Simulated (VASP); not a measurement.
Input of a VASP 6.6.1 run:

The input INCAR:

```
ALGO     = Normal         # electronic algorithm
EDIFF    = 1E-6           # SCF threshold, eV
ENCUT    = 600            # plane-wave cutoff, eV
GGA      = PE             # functional
GGA_COMPAT= F            
ISIF     = 2              # what is computed and relaxed
ISMEAR   = 0              # smearing method
LASPH    = T              # aspherical terms in the spheres
LCHARG   = F              # write CHGCAR
LREAL    = F              # projectors in reciprocal space
LWAVE    = F              # write WAVECAR
NBANDS   = 42             # bands
NELM     = 120            # most SCF steps
PREC     = Accurate       # precision mode
SIGMA    = 0.2            # smearing width, eV
```

The input KPOINTS:

```
k-points
0
Gamma
  4 4 3
```

Contents of POSCAR:

```
HfNb3O3
1.0
    5.5392536124      0.0000000033      0.0000000000
   -2.7696268091      4.7971343447      0.0000000000
    0.0000000000      0.0000000000      3.9300600497
Hf Nb O
1 3 3
Direct
    0.0000000000      0.0000000000      0.5000000000
    0.5000000000      0.0000000000      0.0000000000
    0.0000000000      0.5000000000      0.0000000000
    0.5000000000      0.5000000000      0.0000000000
    0.5000000000      0.0000000000      0.5000000000
    0.0000000000      0.5000000000      0.5000000000
    0.5000000000      0.5000000000      0.5000000000
```

Potentials or basis: VASP PAW PBE potentials, release 64 (Hf_pv, Nb_sv, O).

Command:

```console
$ cat potpaw_PBE.64/Hf_pv/POTCAR potpaw_PBE.64/Nb_sv/POTCAR potpaw_PBE.64/O/POTCAR > POTCAR
$ mpirun -np 1 vasp_std > vasp.out
```

(1) Predict the band gap on the k mesh.

(2) Predict the pressure.

Results:

(1) zero (an odd number of electrons rules out a gap without spin polarisation).

(2) -0.2 GPa.

Caveat: the k points lie up to 0.53 Å⁻¹ apart, too coarse for converged energies and pressures of a metal; spin-orbit coupling is left out, which moves the levels of the heavy elements; an odd number of electrons without spin polarisation forces a metal; a magnetic or distorted state may lie lower.

Timing: the PBE single point behind this (7 atoms in its input) took 45 s on one MPI rank of Intel Xeon 8481C. The host was shared with other jobs, which can slow a run.
